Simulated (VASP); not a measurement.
# Mg5Zn11O16 (P1) in VASP: relaxation of volume and atoms at fixed shape with PBEsol

Aim: the relaxation of volume and atoms at fixed shape of Mg5Zn11O16 with PBEsol.

Program: VASP 6.6.1. These are calculated values, not measurements. Logs are shortened: lines on timing, memory, paths and dates and some standing lists are left out, and cuts for length are marked.

## 1. The cell of the first run

The typed cell holds 64 atoms: a = 8.499 Å, b = 8.499 Å, c = 8.499 Å, α = 90.00°, β = 90.00°, γ = 90.00°.

## 2. Relaxation of volume and atoms at fixed shape, PBEsol

INCAR

```
PREC     = Accurate       # precision mode
ENCUT    = 600            # plane-wave cutoff, eV
EDIFF    = 1E-7           # SCF threshold, eV
ISMEAR   = -1             # smearing method
SIGMA    = 0.05           # smearing width, eV
LREAL    = Auto         
LASPH    = T              # aspherical terms in the spheres
NELM     = 60             # most SCF steps
ALGO     = Normal         # electronic algorithm
ISIF     = 8              # what is computed and relaxed
LWAVE    = F              # write WAVECAR
LCHARG   = F              # write CHGCAR
GGA      = PS             # functional
IBRION   = 2              # ionic algorithm
NSW      = 100            # ionic steps
EDIFFG   = -0.03          # ionic threshold
ISYM     = 0            
LUSENCCL = F
```

KPOINTS

```
Automatic mesh
0
Gamma
  1 1 1
  0.25 0.25 0.25
```

POSCAR

```
Mg5Zn11O16
1.0
    8.4987960000      0.0000000000      0.0000000000
    0.0000000000      8.4987960000      0.0000000000
    0.0000000000      0.0000000000      8.4987960000
O Mg Zn
32 10 22
Direct
    0.2480250000      0.9951410000      0.9993880000
    0.2502830000      0.9993920000      0.5005560000
    0.2497960000      0.4978740000      0.0030700000
    0.2499490000      0.4960400000      0.5034070000
    0.7502260000      0.9971690000      0.9979170000
    0.7527330000      0.9975110000      0.5029120000
    0.7479220000      0.5020750000      0.9961990000
    0.7457430000      0.4955500000      0.4985890000
    0.0005360000      0.2541860000      0.0012160000
    0.0040720000      0.2487860000      0.4971640000
    0.9952280000      0.7491470000      0.0007400000
    0.0010420000      0.7525480000      0.4969550000
    0.4993940000      0.2491450000      0.9982770000
    0.4960960000      0.2432590000      0.4997910000
    0.5014530000      0.7483730000      0.9974240000
    0.4997250000      0.7509760000      0.4993730000
    0.0032530000      0.9943030000      0.2441510000
    0.9980210000      0.0006310000      0.7505270000
    0.9952880000      0.4988610000      0.2441860000
    0.9989300000      0.4990450000      0.7515270000
    0.5020460000      0.0042530000      0.2484940000
    0.4977910000      0.9995550000      0.7505650000
    0.4964620000      0.5029560000      0.2494040000
    0.5000810000      0.4958730000      0.7532760000
    0.2513880000      0.2464620000      0.2455140000
    0.2476450000      0.2480250000      0.7469920000
    0.2485480000      0.7513920000      0.2484930000
    0.2503630000      0.7455760000      0.7461600000
    0.7517420000      0.2468870000      0.2529820000
    0.7526820000      0.2519610000      0.7508350000
    0.7541880000      0.7500990000      0.2481340000
    0.7538130000      0.7496970000      0.7471140000
    0.0010270000      0.0035790000      0.0044620000
    0.9960880000      0.5017180000      0.0014660000
    0.9997910000      0.5007110000      0.4970900000
    0.4983410000      0.0004680000      0.9998080000
    0.4993850000      0.5030920000      0.9974270000
    0.2460100000      0.2464950000      0.9984810000
    0.2539180000      0.0025830000      0.2491910000
    0.2521380000      0.0022730000      0.7490680000
    0.7560010000      0.0034390000      0.2510190000
    0.0029400000      0.2503110000      0.7505540000
    0.0025520000      0.0003340000      0.4988670000
    0.4985420000      0.9992420000      0.5017840000
    0.4998490000      0.5004090000      0.4978120000
    0.2503940000      0.2511800000      0.5034840000
    0.2467780000      0.7532230000      0.0003310000
    0.2471560000      0.7490060000      0.4973970000
    0.7506990000      0.2494830000      0.0013520000
    0.7547850000      0.2486470000      0.5014130000
    0.7493710000      0.7492090000      0.0012760000
    0.7507040000      0.7534100000      0.5017320000
    0.2471870000      0.5009390000      0.2478740000
    0.2509180000      0.5003780000      0.7510210000
    0.7507370000      0.9979410000      0.7470800000
    0.7487780000      0.5015350000      0.2458040000
    0.7474830000      0.4993970000      0.7496790000
    0.0009440000      0.2511530000      0.2519130000
    0.0009250000      0.7517680000      0.2480900000
    0.0001440000      0.7518900000      0.7491910000
    0.4997260000      0.2498420000      0.2484020000
    0.5006670000      0.2506990000      0.7508610000
    0.4974940000      0.7508050000      0.2491720000
    0.4975360000      0.7509690000      0.7517920000
```

Potentials or basis: VASP PAW PBE potentials, release 64 (O, Mg, Zn).

Launch:

```bash
cat potpaw_PBE.64/O/POTCAR potpaw_PBE.64/Mg/POTCAR potpaw_PBE.64/Zn/POTCAR > POTCAR
mpirun -np 1 vasp_std > vasp.out
```

OUTCAR:

```text
PREC = Accurate
   ENCUT = 600
   EDIFF = 1E-7
   ISMEAR = -1
   LREAL = Auto
   LASPH = T
   NELM = 60
   ISIF = 8
   GGA = PS
   IBRION = 2
   NSW = 100
   EDIFFG = -0.03
   ISYM = 0

 ion  position               nearest neighbor table
   1  0.248  0.995  0.999-  47 2.06  33 2.10  39 2.12  36 2.13  40 2.13  38 2.14
   2  0.250  0.999  0.501-  43 2.11  44 2.11  40 2.11  48 2.13  39 2.14  46 2.14
   3  0.250  0.498  0.003-  53 2.08  37 2.12  38 2.14  54 2.14  34 2.16  47 2.17
   4  0.250  0.496  0.503-  46 2.08  54 2.10  45 2.12  35 2.13  48 2.15  53 2.17
   5  0.750  0.997  0.998-  51 2.11  55 2.13  33 2.13  36 2.14  49 2.14  41 2.15
   6  0.753  0.998  0.503-  52 2.07  55 2.08  43 2.12  50 2.13  41 2.14  44 2.16
[... 76 lines left out ...]
  58  0.001  0.251  0.252-  10 2.08  19 2.11  29 2.12  25 2.13   9 2.13  17 2.18  41 2.96  35 2.97
                            33 2.97  50 2.98  53 2.98  43 2.99  38 3.00  49 3.01  46 3.01  34 3.01
  59  0.001  0.752  0.248-  17 2.06  31 2.10  11 2.10  27 2.10  12 2.12  19 2.15  47 2.97  33 2.98
                            48 2.98  41 2.98  34 2.99  53 2.99  51 3.00  43 3.00  35 3.01  56 3.02
  60  0.000  0.752  0.749-  32 2.09  18 2.11  28 2.13  11 2.14  12 2.14  20 2.15  55 2.98  52 2.99
                            47 2.99  43 3.00  48 3.00  54 3.02  40 3.02  34 3.02  51 3.02  35 3.02
  61  0.500  0.250  0.248-  21 2.09  25 2.11  13 2.13  14 2.14  29 2.14  23 2.15  39 2.96  36 2.99
                            49 2.99  45 3.00  56 3.01  41 3.02  53 3.03  38 3.03  44 3.03  37 3.03
  62  0.501  0.251  0.751-  24 2.08  13 2.10  22 2.13  14 2.14  30 2.14  26 2.15  57 2.98  40 2.99
                            46 2.99  37 3.00  36 3.00  54 3.00  49 3.01  44 3.01  38 3.02  45 3.02
  63  0.497  0.751  0.249-  23 2.11  27 2.12  16 2.13  15 2.14  21 2.15  31 2.18  39 2.98  48 3.00
                            36 3.00  45 3.00  37 3.00  47 3.00  51 3.00  53 3.01  56 3.01  44 3.01
  64  0.498  0.751  0.752-  15 2.09  28 2.10  22 2.11  16 2.15  24 2.17  32 2.18  37 2.97  40 2.99
                            54 2.99  36 2.99  44 2.99  47 3.00  55 3.01  51 3.01  57 3.01  52 3.02

IMPORTANT INFORMATION: All symmetrisations will be switched off!
NOSYMM: (Re-)initialisation of all symmetry stuff for point group C_1.

----------------------------------------------------------------------------------------

                                     Primitive cell

  volume of cell :     613.8641

  direct lattice vectors                    reciprocal lattice vectors
     8.498796000  0.000000000  0.000000000     0.117663726  0.000000000  0.000000000
     0.000000000  8.498796000  0.000000000     0.000000000  0.117663726  0.000000000
     0.000000000  0.000000000  8.498796000     0.000000000  0.000000000  0.117663726

  length of vectors
     8.498796000  8.498796000  8.498796000     0.117663726  0.117663726  0.117663726

  position of ions in fractional coordinates (direct lattice)
     0.248025000  0.995141000  0.999388000
     0.250283000  0.999392000  0.500556000
     0.249796000  0.497874000  0.003070000
     0.249949000  0.496040000  0.503407000
     0.750226000  0.997169000  0.997917000
[... 209 lines left out ...]
 non-spin polarized calculation
  energy-cutoff  :      600.00
  volume of cell :      613.86
 maximum number of plane-waves:     20429
 NGX is ok and might be reduce to    70

--------------------------------------- Ionic step        1  -------------------------------------------

 number of electron     475.9999905 magnetization

 Free energy of the ion-electron system (eV)
  ---------------------------------------------------
  ext. energy  EPLUGINS =         0.00000000
  ---------------------------------------------------
  free energy    TOTEN  =      -333.71075899 eV

  energy without entropy =     -333.71075899  energy(sigma->0) =     -333.71075899

------------------------ aborting loop because EDIFF is reached ----------------------------------------

  FORCE on cell =-STRESS in cart. coord.  units (eV):
  Direction    XX          YY          ZZ          XY          YZ          ZX
  --------------------------------------------------------------------------------------
  -------------------------------------------------------------------------------------
  Total        3.7931258      3.9802783      3.9516271     -0.1301300     -0.3572029      0.1416459
  in kB        9.9000097     10.3884752     10.3136959     -0.3396375     -0.9322949      0.3696939
  external PRESSURE =      10.2007269 kB  Pullay stress =       0.0000000 kB
[... 275 lines left out ...]
  FREE ENERGIE OF THE ION-ELECTRON SYSTEM (eV)
  ---------------------------------------------------
  free  energy   TOTEN  =      -334.0815548129 eV

  energy  without entropy=     -334.0815548128  energy(sigma->0) =     -334.08155481

[... ionic steps 4 to 7 ...]

--------------------------------------- Ionic step        8  -------------------------------------------

 number of electron     475.9999737 magnetization

------------------------ aborting loop because EDIFF is reached ----------------------------------------
[... 191 lines left out ...]
--------------------------------------- Ionic step       10  -------------------------------------------

 number of electron     475.9999728 magnetization

 Free energy of the ion-electron system (eV)
  ---------------------------------------------------
  ext. energy  EPLUGINS =         0.00000000
  ---------------------------------------------------
  free energy    TOTEN  =      -334.17892872 eV

  energy without entropy =     -334.17892872  energy(sigma->0) =     -334.17892872

 E-fermi :   4.1047     XC(G=0): -12.1861

 val. band max:        2.8846096449   @ k =   0.2500  -0.2500   0.2500
 cond. band min:       5.6944251521   @ k =   0.2500  -0.2500   0.2500
 fundamental gap:      2.8098155072
 Fermi energy:         4.1046929698

 k-point     1 :       0.2500    0.2500    0.2500
  band No.  band energies     occupation
      1     -15.2662      2.00000
      2     -14.8726      2.00000
      3     -14.8577      2.00000
      4     -14.8250      2.00000
      5     -14.5340      2.00000
      6     -14.5085      2.00000
[... 1001 lines left out ...]
    249       8.8838      0.00000
    250       8.9697      0.00000
 [bands above 250 left out]

------------------------ aborting loop because EDIFF is reached ----------------------------------------

  FORCE on cell =-STRESS in cart. coord.  units (eV):
  Direction    XX          YY          ZZ          XY          YZ          ZX
  --------------------------------------------------------------------------------------
  -------------------------------------------------------------------------------------
  Total        0.0573540      0.1804262      0.1508653     -0.0968417     -0.1465815      0.1100900
  in kB        0.1492507      0.4695185      0.3925930     -0.2520088     -0.3814453      0.2864845
  external PRESSURE =       0.3371207 kB  Pullay stress =       0.0000000 kB
[... 79 lines left out ...]
  FREE ENERGIE OF THE ION-ELECTRON SYSTEM (eV)
  ---------------------------------------------------
  free  energy   TOTEN  =      -334.1789287197 eV

  energy  without entropy=     -334.1789287196  energy(sigma->0) =     -334.17892872

 reached required accuracy - stopping structural energy minimisation
```

Run time: 38 min. Hardware: 1 × NVIDIA H100 80GB with 1 thread of AMD EPYC 7R13 (Zen 3), shared host; peak memory 2 GiB.

Results:

```
Free energy                           : -334.1789 eV
Relaxed volume                        : 9.62 Å³/atom
Relaxed cell                          : a = 8.507 Å, b = 8.507 Å, c = 8.507 Å, α = 90.00°, β = 90.00°, γ = 90.00°
Space group after relaxing (to 0.1 Å) : P1 (No. 1)
Energy gained by relaxing             : 7.3 meV/atom
Ionic steps                           : 10
Pressure after relaxing               : 0.0 GPa
Largest force after relaxing          : 0.028 eV/Å
Band gap on the k mesh                : 2.81 eV
```

Forces on the atoms (eV/Å):
```
O   -0.004 -0.002 -0.013
O   -0.001 -0.005  0.000
O    0.017 -0.002  0.000
O   -0.003  0.002  0.004
O   -0.001  0.001 -0.008
O   -0.025 -0.003 -0.011
O    0.007 -0.002 -0.006
O    0.009  0.010  0.009
O   -0.002 -0.010 -0.004
O   -0.017 -0.013 -0.006
O    0.019 -0.001 -0.005
O    0.005 -0.001 -0.004
O   -0.001 -0.004  0.002
O    0.000  0.000 -0.010
O    0.009  0.006  0.010
O    0.000  0.000 -0.009
O   -0.001 -0.007  0.003
O   -0.001  0.000  0.011
O    0.012  0.001  0.008
O    0.005  0.002  0.003
O    0.003 -0.010  0.001
O   -0.007 -0.004 -0.001
O    0.005 -0.008 -0.007
O    0.011  0.005  0.008
O   -0.011  0.006  0.004
O   -0.011 -0.001 -0.001
O   -0.004 -0.010  0.009
O   -0.001 -0.004 -0.001
O   -0.006  0.002 -0.005
O    0.001 -0.002 -0.002
O    0.003 -0.008 -0.003
O    0.008 -0.008  0.007
Mg   0.005  0.005 -0.006
Mg   0.019 -0.005 -0.005
Mg   0.004  0.009 -0.002
Mg  -0.007 -0.003  0.005
Mg   0.012 -0.008  0.006
Mg  -0.003 -0.006 -0.013
Mg  -0.004 -0.002  0.003
Mg  -0.014  0.002  0.006
Mg  -0.005 -0.003  0.001
Mg   0.001  0.002  0.004
Zn  -0.013  0.002 -0.002
Zn  -0.008  0.002 -0.003
Zn   0.007  0.006  0.000
Zn  -0.012  0.009 -0.011
Zn   0.001  0.006  0.000
Zn  -0.007  0.013 -0.001
Zn   0.003 -0.003  0.002
Zn   0.000  0.007  0.001
Zn   0.004  0.005  0.008
Zn  -0.002  0.006  0.005
Zn   0.004  0.005  0.006
Zn   0.007  0.004  0.009
Zn  -0.012  0.003  0.000
Zn   0.005 -0.005 -0.005
Zn   0.007  0.004 -0.004
Zn  -0.008 -0.006 -0.004
Zn   0.004 -0.006  0.010
Zn   0.007  0.000  0.014
Zn  -0.005  0.010 -0.011
Zn  -0.008  0.006 -0.003
Zn  -0.001  0.004  0.003
Zn   0.003  0.008  0.004
```

The path:
| step | energy change (eV) | largest force (eV/Å) | pressure (GPa) | volume (Å³) |
| --- | --- | --- | --- | --- |
| 1 | 0.0000 | 0.8574 | 1.02 | 613.86 |
| 2 | -0.3580 | 0.2837 | -0.88 | 619.31 |
| 3 | -0.3708 | 0.2607 | -1.26 | 620.55 |
| 4 | -0.4402 | 0.1608 | 0.40 | 614.49 |
| 5 | -0.4409 | 0.1504 | 0.62 | 613.75 |
| 6 | -0.4598 | 0.0669 | 0.02 | 615.69 |
| 7 | -0.4603 | 0.0713 | -0.06 | 616.00 |
| 8 | -0.4648 | 0.0382 | -0.04 | 615.96 |
| 9 | -0.4665 | 0.0426 | -0.03 | 615.92 |
| 10 | -0.4682 | 0.0276 | 0.03 | 615.68 |

Final structure:
```xyz
64
Lattice="8.5072 0.0000 0.0000 0.0000 8.5072 0.0000 0.0000 0.0000 8.5072" Properties=species:S:1:pos:R:3 pbc="T T T"
O     2.1297    0.0234    8.5069
O     2.1288    8.5033    4.2473
O     2.1216    4.2338    8.5042
O     2.1072    4.2514    4.2448
O     6.3804    8.5067    0.0245
O     6.3877    8.5062    4.2334
O     6.3751    4.2545    8.5054
O     6.3943    4.2511    4.2456
O     0.0212    2.1334    8.4760
O     0.0027    2.1526    4.2696
O     8.5017    6.3761    8.4986
O     8.5056    6.3575    4.2507
O     4.2329    2.1322    8.5012
O     4.2531    2.1273    4.2542
O     4.2517    6.3749    8.4986
O     4.2541    6.3746    4.2519
O     0.0013    0.0001    2.1001
O     0.0233    0.0202    6.3975
O     8.5016    4.2545    2.1186
O     8.5010    4.2300    6.3741
O     4.2561    8.5052    2.1004
O     4.2367    8.5034    6.3978
O     4.2512    4.2549    2.1039
O     4.2487    4.2505    6.3930
O     2.1283    2.0997    2.1073
O     2.1045    2.0977    6.3951
O     2.1269    6.4020    2.1228
O     2.1236    6.3971    6.3732
O     6.3818    2.1046    2.1272
O     6.3948    2.1186    6.3751
O     6.3778    6.4030    2.1282
O     6.3789    6.3852    6.3709
Mg    8.5035    8.5021    8.5016
Mg    8.4973    4.2602    8.5039
Mg    8.5042    4.2546    4.2424
Mg    4.2607    8.5043    8.4999
Mg    4.2520    4.2578    8.5011
Mg    2.1270    2.1291    8.5057
Mg    2.1299    8.5034    2.1309
Mg    2.1320    8.4995    6.3676
Mg    6.3824    0.0002    2.1328
Mg    8.5013    2.1244    6.3701
Zn    0.0050    0.0000    4.2505
Zn    4.2593    8.5042    4.2507
Zn    4.2497    4.2489    4.2484
Zn    2.1275    2.1243    4.2541
Zn    2.1250    6.3858    8.5017
Zn    2.1279    6.3723    4.2477
Zn    6.3821    2.1263    8.5049
Zn    6.3818    2.1260    4.2499
Zn    6.3759    6.3811    8.5033
Zn    6.3797    6.3762    4.2480
Zn    2.1242    4.2505    2.1180
Zn    2.1182    4.2451    6.3770
Zn    6.3845    8.5047    6.3778
Zn    6.3752    4.2535    2.1241
Zn    6.3765    4.2501    6.3745
Zn    0.0039    2.1261    2.1180
Zn    8.5050    6.3830    2.1208
Zn    8.5050    6.3776    6.3712
Zn    4.2535    2.1224    2.1217
Zn    4.2502    2.1225    6.3809
Zn    4.2531    6.3803    2.1219
Zn    4.2509    6.3747    6.3736
```

Levels at points of the mesh, in eV from the valence-band top:
```csv
k point,band 235,band 236,band 237,band 238,band 239,band 240,band 241,band 242
"(0.25, 0.25, 0.25)",-0.15,-0.07,-0.03,-0.01,2.81,4.49,4.57,4.70
```

Caveat: the PAW data sets were made with another functional, which shifts forces and pressure a little; a shifted mesh leaves out Γ, where band edges can lie. A k mesh can miss the band edges.
